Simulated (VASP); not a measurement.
Sr: single point with LDA

Crystal: Sr.

```
Sr
1.0
     0.00000    2.89632    2.89632
     2.89632    0.00000    2.89632
     2.89632    2.89632    0.00000
Sr
1
Direct
  0.00000 0.00000 0.00000
```

```yaml
Program: VASP 6.6.1
Task: single point
Functional: LDA
Potentials_or_basis: VASP PAW LDA potentials, release 64 (Sr_sv)
Cutoff: 520 eV
k_mesh: 13 × 13 × 13
Occupations: fermi-dirac, width 0.05 eV
Spin: no spin polarisation
Dipole_correction: no
Further_INCAR_settings: ALGO = Normal; EDIFF = 1e-07; NBANDS = 11
```

```
Pressure : 0.0 GPa
```

Levels at points of the mesh, in eV from the Fermi level:
```
           k point  band 1  band 2  band 3  band 4  band 5  band 6  band 7  band 8  band 9  band 10
(0.00, 0.00, 0.00)  -36.26  -18.21  -18.21  -18.21   -3.87    2.34    2.34    2.34    4.01     4.01
```

It took 38 s on 1 thread of Oxide Virtual Turin-like Processor, with other jobs on the host, peak memory 0.14 GiB.
